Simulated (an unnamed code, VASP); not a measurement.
## Two plane-wave programs on VMoS4

```
CELL_PARAMETERS angstrom
3.42514 0.00000 0.00000
-1.71257 2.96626 0.00000
0.00000 0.00000 12.43038
ATOMIC_POSITIONS crystal
V 0.00000 0.00000 0.50000
Mo 0.00000 0.00000 0.00000
S 0.66667 0.33333 0.38031
S 0.66667 0.33333 0.88031
S 0.33333 0.66667 0.11969
S 0.33333 0.66667 0.61969
```

Alike in both runs: task relaxation of cell and atoms; functional PBE; k mesh 6 × 6 × 2; occupations gaussian, width 0.1 eV; collinear spin.

```csv
,VASP,unnamed code
version,VASP 6.6.1,unnamed code
potentials or method,"VASP PAW PBE potentials, release 64 (V_sv, Mo_sv, S)","scalar-relativistic, plane waves, PAW"
plane-wave cutoff (eV),600,420
valence electrons in the cell,51,51
```

The unnamed code gave:

* gap on the k mesh at the Fermi level, each at its own relaxed structure (eV): none
* net moment per atom (μB): 0.10
* size of the moment on the site where the two differ most (μB): 0.55
* relaxed volume (Å³/atom): 19.66
* relaxed length of the cell vector where the two differ most in proportion (Å): 13.328

**Question.** Which values does VASP return?

**Answer.** gap on the k mesh at the Fermi level, each at its own relaxed structure (eV): none; net moment per atom (μB): 0.00; size of the moment on the site where the two differ most (μB): 0.00; relaxed volume (Å³/atom): 18.91; relaxed length of the cell vector where the two differ most in proportion (Å): 12.891.

The net moments are unlike, so the other rows may belong to different states. Site moments also hang on the region over which each program counts them. A gap of «none» marks a metal or a gap that the smearing closes.

Time and hardware:

|  | VASP | unnamed code |
| --- | --- | --- |
| wall time | not given | 219 s |
| run on | 1 core | 1 thread |
| processor | Intel Xeon 8259CL | Intel Xeon at 2.5 GHz (Skylake/Cascade Lake) |
| launch command | `mpirun -np 1 vasp_std > vasp.out` | `dft run input.yaml --threads 1 --pin off --max-ram 2560MiB --backend cpu --events-out ev --progress --plain --runs-dir out` |

Each time is that of a single run on a shared host, so it is rough. The unnamed code's time covers its whole relaxation, of 7 steps. The unnamed code was a development build. These times show the scale of the cost.
